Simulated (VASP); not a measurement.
Runs of VASP 6.6.1 on Re. The structure is that of space group P6_3/mmc (No. 194), or close to it. The cells are those of the table. 

```csv
cell,gap on the mesh (eV),pressure (GPa)
"a = 2.823, b = 2.823, c = 4.555 Å, angles 90.0, 90.0, 120.0°, 2 atoms",none,-13.5
"a = 2.710, b = 2.710, c = 4.372 Å, angles 90.0, 90.0, 120.0°, 2 atoms",none,35.2
"a = 2.749, b = 2.749, c = 4.435 Å, angles 90.0, 90.0, 120.0°, 2 atoms",none,15.3
"a = 2.894, b = 2.894, c = 4.669 Å, angles 90.0, 90.0, 120.0°, 2 atoms",none,(a)
"a = 2.859, b = 2.859, c = 4.613 Å, angles 90.0, 90.0, 120.0°, 2 atoms",none,-23.7
"a = 2.786, b = 2.786, c = 4.496 Å, angles 90.0, 90.0, 120.0°, 2 atoms",none,(b)
"a = 2.670, b = 2.670, c = 4.308 Å, angles 90.0, 90.0, 120.0°, 2 atoms",none,60.1
```

Alike in all rows: task single point; level RPBE; potentials or basis VASP PAW PBE potentials, release 64 (Re); no spin polarisation; k mesh 21 × 21 × 12; cutoff (eV) 520; smearing fermi-dirac 0.1 eV.

Fill in the values left out.

(a) -31.7; (b) -0.7.

Caveats: the PAW data sets were made with another functional, which shifts forces and pressure a little; spin-orbit coupling is left out, which moves the levels of the heavy elements; the cell stands under tension (at least some runs); the cell stands under pressure (at least some runs).

A k mesh can miss the band edges, and the runs leave out spin-orbit coupling on Re.

A gap of «none» marks levels without a gap at the run's occupations.

Timing: 7 timed runs behind this (RPBE single point; inputs of 2 atoms) took 2.9 to 4 min of wall time each (median 3.6 min), on one MPI rank of AMD EPYC 7R13. Launch command: `mpirun -np 1 vasp_std > vasp.out`. The hosts were shared with other jobs.
